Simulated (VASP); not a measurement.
# Ta (Im-3m) in VASP: single point with LDA

Aim: the single point of Ta with LDA.

Program: VASP 6.6.1. These are calculated values, not measurements. Logs are shortened: lines on timing, memory, paths and dates and some standing lists are left out, and cuts for length are marked.

## 1. The cell of the first run

The structure is cubic, space group Im-3m (No. 229). Conventional cell: a = 3.253 Å, b = 3.253 Å, c = 3.253 Å, α = 90.00°, β = 90.00°, γ = 90.00°. Ta (site symmetry m-3m) has 14 Ta at 2.82 to 3.25 Å within 3.7 Å.

## 2. Single point, LDA

The input, INCAR:

```
PREC = Accurate
ENCUT = 500
EDIFF = 1E-6
ISMEAR = 0
SIGMA = 0.1
LREAL = False
LASPH = True
NELM = 120
ALGO = Normal
ISIF = 2
LWAVE = False
LCHARG = False
NBANDS = 12
GGA_COMPAT = False
```

The input, KPOINTS:

```
Automatic mesh
0
Gamma
  18 18 18
```

The input, POSCAR:

```
Ta
1.0
   -1.6263574659      1.6263574659      1.6263574659
    1.6263574659     -1.6263574659      1.6263574659
    1.6263574659      1.6263574659     -1.6263574659
Ta
1
Direct
    0.0000000000      0.0000000000      0.0000000000
```

Potentials or basis: VASP PAW LDA potentials, release 64 (Ta_pv).

Started as:

```console
> cat potpaw_LDA.64/Ta_pv/POTCAR > POTCAR
> mpirun -np 1 vasp_std > vasp.out
```

OUTCAR:

```text
PREC = Accurate
   ENCUT = 500
   EDIFF = 1E-6
   ISMEAR = 0
   LREAL = False
   LASPH = True
   NELM = 120
   ISIF = 2

 ion  position               nearest neighbor table
   1  0.000  0.000  0.000-

  LATTYP: Found a body centered cubic cell.
 ALAT       =     3.2527149318

  Lattice vectors:

 A1 = (  -1.6263574659,   1.6263574659,   1.6263574659)
 A2 = (   1.6263574659,  -1.6263574659,   1.6263574659)
 A3 = (   1.6263574659,   1.6263574659,  -1.6263574659)

Analysis of symmetry for initial positions (statically):
=====================================================================
 Subroutine PRICEL returns:
 Original cell was already a primitive cell.

 Routine SETGRP: Setting up the symmetry group for a
 body centered cubic supercell.

 Subroutine GETGRP returns: Found 48 space group operations
 (whereof 48 operations were pure point group operations)
 out of a pool of 48 trial point group operations.

The static configuration has the point symmetry O_h .

Analysis of symmetry for dynamics (positions and initial velocities):
=====================================================================
 Subroutine PRICEL returns:
 Original cell was already a primitive cell.

 Routine SETGRP: Setting up the symmetry group for a
 body centered cubic supercell.

 Subroutine GETGRP returns: Found 48 space group operations
 (whereof 48 operations were pure point group operations)
 out of a pool of 48 trial point group operations.

The dynamic configuration has the point symmetry O_h .

 Subroutine INISYM returns: Found 48 space group operations
 (whereof 48 operations are pure point group operations),
 and found     1 'primitive' translations

----------------------------------------------------------------------------------------

                                     Primitive cell

  volume of cell :      17.2071

  direct lattice vectors                    reciprocal lattice vectors
    -1.626357466  1.626357466  1.626357466     0.000000000  0.307435487  0.307435487
     1.626357466 -1.626357466  1.626357466     0.307435487  0.000000000  0.307435487
     1.626357466  1.626357466 -1.626357466     0.307435487  0.307435487  0.000000000

  length of vectors
     2.816933762  2.816933762  2.816933762     0.434779436  0.434779436  0.434779436

  position of ions in fractional coordinates (direct lattice)
     0.000000000  0.000000000  0.000000000

  ion indices of the primitive-cell ions
   primitive index   ion index
                 1           1

----------------------------------------------------------------------------------------

 KPOINTS: Automatic mesh

Automatic generation of k-mesh.
 Grid dimensions read from file:
 generate k-points for:   18   18   18

 Generating k-lattice:

  Cartesian coordinates                     Fractional coordinates (reciprocal lattice)
     0.000000000  0.017079749  0.017079749     0.055555556  0.000000000  0.000000000
     0.017079749  0.000000000  0.017079749     0.000000000  0.055555556  0.000000000
     0.017079749  0.017079749  0.000000000     0.000000000  0.000000000  0.055555556

  Length of vectors
     0.024154413  0.024154413  0.024154413

  Shift w.r.t. Gamma in fractional coordinates (k-lattice)
     0.000000000  0.000000000  0.000000000

 Subroutine IBZKPT returns following result:
 ===========================================

 Found    195 irreducible k-points:

 Following reciprocal coordinates:
            Coordinates               Weight
  0.000000  0.000000  0.000000      1.000000
  0.055556  0.000000  0.000000     12.000000
  0.111111  0.000000  0.000000     12.000000
  0.166667  0.000000  0.000000     12.000000
  0.222222  0.000000  0.000000     12.000000
  0.277778  0.000000  0.000000     12.000000
[... 16 lines left out ...]
  0.333333  0.111111  0.000000     48.000000
  0.388889  0.111111 -0.000000     48.000000
 [... further k-points ...]
   k-points           NKPTS =    195   k-points in BZ     NKDIM =    195   number of bands    NBANDS=     12
   number of dos      NEDOS =    301   number of ions     NIONS =      1
   total plane-waves  NPLWV =  13824
   dimension x,y,z NGX =    24 NGY =   24 NGZ =   24
   dimension x,y,z NGXF=    48 NGYF=   48 NGZF=   48
   ions per type =               1
   NGX,Y,Z   is equivalent  to a cutoff of  14.16, 14.16, 14.16 a.u.
   NGXF,Y,Z  is equivalent  to a cutoff of  28.33, 28.33, 28.33 a.u.
 SYSTEM =  unknown system
   PREC   = accura    normal or accurate (medium, high low for compatibility)
   ISTART =      0    job   : 0-new  1-cont  2-samecut
   ICHARG =      2    charge: 1-file 2-atom 10-const
   ISPIN  =      1    spin polarized calculation?
   LNONCOLLINEAR =      F non collinear calculations
   LSORBIT =      F    spin-orbit coupling
   LASPH  =      T    aspherical Exc in radial PAW
   ENCUT  =  500.0 eV  36.75 Ry    6.06 a.u.   5.14  5.14  5.14*2*pi/ulx,y,z
   NELM   =    120;   NELMIN=  2; NELMDL= -5     # of ELM steps
   EDIFF  = 0.1E-05   stopping-criterion for ELM
   LREAL  =      F    real-space projection
   EDIFFG = 0.1E-04   stopping-criterion for IOM
   NSW    =      0    number of steps for IOM
   IBRION =     -1    ionic relax: 0-MD 1-quasi-New 2-CG
   NFREE  =      0    steps in history (QN), initial steepest desc. (CG)
   ISIF   =      2    stress and relaxation
   ISYM   =      2    0-nonsym 1-usesym 2-fastsym
   POTIM  = 0.5000    time-step for ionic-motion
   TEBEG  =    0.0;   TEEND  =   0.0 temperature during run
   PSTRESS=    0.0 pullay stress
   NELECT =      11.0000    total number of electrons
   NUPDOWN=      -1.0000    fix difference up-down
   EMIN   =  10.00;   EMAX   =-10.00  energy-range for DOS
   EFERMI =   0.00;   METHOD = LEGACY
   ISMEAR =     0;   SIGMA  =   0.10  broadening in eV -4-tet -1-fermi 0-gaus
   EFERMI_NEDOS =   21; number of points for ismear=-14 and -15
   IALGO  =     38    algorithm
   IMIX   =      4    mixing-type and parameters
     AMIX     =   0.40;   BMIX     =  1.00
     AMIX_MAG =   1.60;   BMIX_MAG =  1.00
  volume/ion in A,a.u.               =      17.21       116.12
  Fermi-wavevector in a.u.,A,eV,Ry     =   1.410273  2.665029 27.060201  1.988869
  Thomas-Fermi vector in A             =   2.532243
   LORBIT       =      0    0 simple, 1 ext, 2 COOP (PROOUT), +10 PAW based schemes
   GGA     = CA    functional components
   LHFCALC =     F    Hartree Fock is set to
   AEXX    =    0.0000 exact exchange contribution
   IVDW    =     0    specifies the selected vdW correction
   LEPSILON=     F    determine dielectric tensor
   LRPA    =     F    only Hartree local field effects (RPA)
 non-spin polarized calculation
 Gauss-broadening in eV      SIGMA  =   0.10
  energy-cutoff  :      500.00
  volume of cell :       17.21
 maximum number of plane-waves:       466
 NGX is ok and might be reduce to    24

 number of electron      10.9999999 magnetization

 Free energy of the ion-electron system (eV)
  ---------------------------------------------------
  ext. energy  EPLUGINS =         0.00000000
  ---------------------------------------------------
  free energy    TOTEN  =       -12.83268601 eV

  energy without entropy =      -12.82689563  energy(sigma->0) =      -12.82979082

 E-fermi :   5.7809     XC(G=0): -13.0296

 val. band max:        5.7785655864   @ k =  -0.3333   0.3333   0.1667
 cond. band min:       5.7865380301   @ k =  -0.2222   0.2222   0.1667
 fundamental gap:      0.0079724437
 Fermi energy:         5.7808535126

 k-point     1 :       0.0000    0.0000    0.0000
  band No.  band energies     occupation
      1     -26.9349      2.00000
      2     -26.9349      2.00000
      3     -26.9349      2.00000
      4      -2.2275      2.00000
      5       6.4516      0.00000
      6       6.4516      0.00000
      7       6.4516      0.00000
      8       9.8759      0.00000
      9       9.8759      0.00000
     10      19.6275      0.00000
     11      21.0729      0.00000
     12      21.0729      0.00000

 k-point     2 :       0.0556    0.0000    0.0000
  band No.  band energies     occupation
      1     -26.9811      2.00000
      2     -26.9489      2.00000
      3     -26.9352      2.00000
      4      -2.0799      2.00000
      5       6.3558      0.00000
      6       6.4262      0.00000
      7       6.5958      0.00000
      8       9.7159      0.00000
      9       9.8757      0.00000
     10      19.6275      0.00000
     11      21.2082      0.00000
     12      21.3280      0.00000

 k-point     3 :       0.1111    0.0000    0.0000
  band No.  band energies     occupation
      1     -27.1123      2.00000
      2     -26.9889      2.00000
      3     -26.9361      2.00000
      4      -1.6540      2.00000
      5       6.0923      0.00001
      6       6.3179      0.00000
      7       7.0240      0.00000
      8       9.3836      0.00000
      9       9.8835      0.00000
     10      19.6273      0.00000
     11      21.5529      0.00000
     12      22.0673      0.00000
[... 286 lines left out ...]
 k-point    23 :       0.3333    0.1111    0.0000
  band No.  band energies     occupation
      1     -28.1433      2.00000
      2     -27.3726      2.00000
      3     -27.0047      2.00000
      4       1.6149      2.00000
      5       4.3411      2.00000
      6       6.0088      0.00127
      7       9.5762      0.00000
      8      10.8121      0.00000
      9      13.0348      0.00000
     10      18.8320      0.00000
     11      19.6330      0.00000
     12      20.0700      0.00000

 k-point    24 :       0.3889    0.1111   -0.0000
  band No.  band energies     occupation
      1     -28.2369      2.00000
      2     -27.4189      2.00000
      3     -27.0066      2.00000
      4       1.6364      2.00000
      5       4.2007      2.00000
      6       6.6755      0.00000
      7       9.6494      0.00000
      8      11.0262      0.00000
      9      14.1056      0.00000
     10      17.9322      0.00000
     11      19.1809      0.00000
     12      19.6457      0.00000

 [... further k-points ...]

------------------------ aborting loop because EDIFF is reached ----------------------------------------

  FORCE on cell =-STRESS in cart. coord.  units (eV):
  Direction    XX          YY          ZZ          XY          YZ          ZX
  --------------------------------------------------------------------------------------
  -------------------------------------------------------------------------------------
  Total        0.0977218      0.0977218      0.0977218      0.0000000      0.0000000     -0.0000000
  in kB        9.0990105      9.0990105      9.0990105      0.0000000      0.0000000     -0.0000000
  external PRESSURE =       9.0990105 kB  Pullay stress =       0.0000000 kB

 VOLUME and BASIS-vectors are now :
 -----------------------------------------------------------------------------
  energy-cutoff  :      500.00
  volume of cell :       17.21
      direct lattice vectors                 reciprocal lattice vectors
    -1.626357466  1.626357466  1.626357466     0.000000000  0.307435487  0.307435487
     1.626357466 -1.626357466  1.626357466     0.307435487  0.000000000  0.307435487
     1.626357466  1.626357466 -1.626357466     0.307435487  0.307435487  0.000000000

 POSITION                                       TOTAL-FORCE (eV/Angst)
 -----------------------------------------------------------------------------------
      0.00000      0.00000      0.00000        -0.000000      0.000000     -0.000000
 -----------------------------------------------------------------------------------
    total drift:                                0.000000      0.000000     -0.000000

  FREE ENERGIE OF THE ION-ELECTRON SYSTEM (eV)
  ---------------------------------------------------
  free  energy   TOTEN  =       -12.8326860056 eV

  energy  without entropy=      -12.8268956258  energy(sigma->0) =      -12.82979082
```

It took 19 s on 1 thread of Intel Xeon 8481C, shared host; peak memory 0.16 GiB.

Results:

| Property | Result |
| --- | --- |
| Free energy | -12.8327 eV |
| Pressure | 0.9 GPa |
| Band gap on the k mesh | zero (an odd number of electrons rules out a gap without spin polarisation) |

Levels at points of the mesh, in eV from the Fermi level:
```
           k point  band 2  band 3  band 4  band 5  band 6  band 7  band 8  band 9  band 10  band 11
(0.00, 0.00, 0.00)  -32.72  -32.72   -8.01    0.67    0.67    0.67    4.10    4.10    13.85    15.29
(0.50, 0.00, 0.00)  -33.16  -32.73   -4.58   -1.72    1.97    4.01    5.07    8.21    12.24    12.45
(0.50, 0.50, 0.50)  -33.68  -33.68   -4.10   -4.10    7.17    7.17    7.17    9.18     9.18     9.18
```

Caveat: spin-orbit coupling is left out, which moves the levels of the heavy elements.
